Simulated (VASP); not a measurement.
Write the native input for VASP 6.6.1 that does the following.

```yaml
Task: single point
Functional: PBE
Potentials_or_basis: VASP PAW PBE potentials, release 64 (Zn, Se)
Cutoff: 500 eV
k_mesh: 8 × 8 × 8
Occupations: gaussian, width 0.02 eV
Spin: no spin polarisation
Dipole_correction: no
Further_INCAR_settings: ALGO = Normal; EDIFF = 1e-06; NBANDS = 16
```

The structure of ZnSe lies in POSCAR:

```
ZnSe
1.0
    0.0000000000      2.8659279056      2.8659279056
    2.8659279056      0.0000000000      2.8659279056
    2.8659279056      2.8659279056      0.0000000000
Zn Se
1 1
Direct
    0.0000000000      0.0000000000      0.0000000000
    0.2500000000      0.2500000000      0.2500000000
```

One way to write it, as run:

INCAR

```
SYSTEM = ZnSe
PREC = Accurate ; ENCUT = 500
EDIFF = 1E-6 ; ISMEAR = 0
SIGMA = 0.02 ; LREAL = .FALSE.
LASPH = .TRUE. ; NELM = 120
ALGO = Normal ; ISIF = 2
LWAVE = .FALSE. ; LCHARG = .TRUE.
GGA = PE ; LELF = .TRUE.
LVHAR = .TRUE. ; NBANDS = 16
GGA_COMPAT = .FALSE.
```

KPOINTS

```
Automatic mesh
0
G
  8 8 8
  0 0 0
```

Potentials or basis: VASP PAW PBE potentials, release 64 (Zn, Se).

Launch:

```sh
$ cat potpaw_PBE.64/Zn/POTCAR potpaw_PBE.64/Se/POTCAR > POTCAR
$ mpirun -np 1 vasp_std > vasp.out
```

Results of the run:

| Item | Value |
| --- | --- |
| Pressure | 0.2 GPa |
| Band gap on the k mesh | 1.16 eV |

Wall time 41 s on 1 thread of Intel Xeon 8481C (shared host), peak memory 0.17 GiB.
